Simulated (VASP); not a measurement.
Write the native input for VASP 6.6.1 that does the following.

- Task: single point
- Functional: PBE
- Potentials or basis: VASP PAW PBE potentials, release 64 (Ga_d, N)
- Cutoff: 520 eV
- k mesh: 6 × 6 × 6
- Occupations: gaussian, width 0.05 eV
- Spin: no spin polarisation
- Dipole correction: no
- Further INCAR settings: ALGO = Normal; EDIFF = 1e-06; NBANDS = 46

The structure of GaN lies in POSCAR:

```
GaN
1.0
    4.5070012150      0.0000000000      0.0000000000
    0.0000000000     -4.5070012150      0.0000000000
    0.0000000000      0.0000000000     -4.5070012150
Ga N
4 4
Direct
    0.0000000000      0.5000000000      0.4068116515
    0.5000000000      0.0000000000      0.5000000000
    0.5000000000      0.5000000000      0.0000000000
    0.0000000000      0.0000000000      0.0000000000
    0.7500000000      0.7500000000      0.7500000000
    0.2500000000      0.2500000000      0.7500000000
    0.2500000000      0.7500000000      0.2500000000
    0.7500000000      0.2500000000      0.2500000000
```

This cell differs from its parent crystal: atom 1 (Ga) moved +0.420 Å along Cartesian [0 0 1].

The input as run:

INCAR

```
SYSTEM = GaN
PREC = Accurate ; ENCUT = 520
EDIFF = 1E-6 ; ISMEAR = 0
SIGMA = 0.05 ; LREAL = .False.
LASPH = .True. ; NELM = 100
ALGO = Normal ; ISIF = 2
LWAVE = .False. ; LCHARG = .True.
GGA = PE ; LELF = .True.
LVHAR = .True. ; NBANDS = 46
```

KPOINTS

```
regular mesh
0
Gamma
  6 6 6
  0 0 0
```

Potentials or basis: VASP PAW PBE potentials, release 64 (Ga_d, N).

Run with:

```bash
$ cat potpaw_PBE.64/Ga_d/POTCAR potpaw_PBE.64/N/POTCAR > POTCAR
$ mpirun -np 1 vasp_std > vasp.out
```

Results of the run:

| Item | Value |
| --- | --- |
| Pressure | 10.0 GPa |
| Largest force | 6.444 eV/Å |
| Band gap on the k mesh | 1.19 eV |

Caveat: the cell differs from its parent crystal (atom 1 (Ga) moved +0.420 Å along Cartesian [0 0 1]); the cell stands under pressure; forces of over 1 eV/Å act on the atoms, so gaps and moduli don't describe the material at rest.

Run time: 4.2 min on 1 thread of Intel(R) Xeon(R) Platinum 8259CL CPU @ 2.50GHz (Skylake/Cascade Lake) (shared host), peak memory 0.3 GiB.
